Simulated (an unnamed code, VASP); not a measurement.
One calculation of Ca, two programs

```
CELL_PARAMETERS angstrom
0.00000 2.66880 2.66880
2.66880 0.00000 2.66880
2.66880 2.66880 0.00000
ATOMIC_POSITIONS crystal
Ca 0.00000 0.00000 0.00000
```

Alike in both runs: functional LDA; k mesh 14 × 14 × 14; occupations gaussian, width 0.1 eV; no spin polarisation.

The unnamed code relaxed the structure, and its values are those at the end. VASP's run is a single point on that final structure, the one shown.

|  | VASP | unnamed code |
| --- | --- | --- |
| version | VASP 6.6.1 | unnamed code |
| potentials or method | VASP PAW LDA potentials, release 64 (Ca_sv), cutoff 520 eV | scalar-relativistic, plane waves, PAW |
| valence electrons in the cell | 10 | 10 |

```csv
,VASP,unnamed code,unnamed code less VASP
gap on the k mesh at the Fermi level (eV),none,none,-
pressure (GPa),0.0,0.0,0.00
```

LDA's correlation is that of Perdew and Zunger in VASP and of Perdew and Wang (1992) in the unnamed code. A gap of «none» marks a metal or a gap that the smearing closes.

Time and hardware:

|  | unnamed code | VASP |
| --- | --- | --- |
| wall time | 3.5 s | not given |
| run on | 4 threads | 1 core |
| processor | Arm Neoverse V2 | Intel Xeon Platinum 8559C (Emerald Rapids) |
| launch command | `dft run input.yaml --threads 4 --pin off --max-ram 10240MiB --backend cpu --events-out ev --progress --plain --runs-dir out` | `mpirun -np 1 vasp_std > vasp.out` |

Each run was timed once on a shared host, so it is rough. The unnamed code's time covers its whole relaxation, of 5 steps. The unnamed code was a development build.
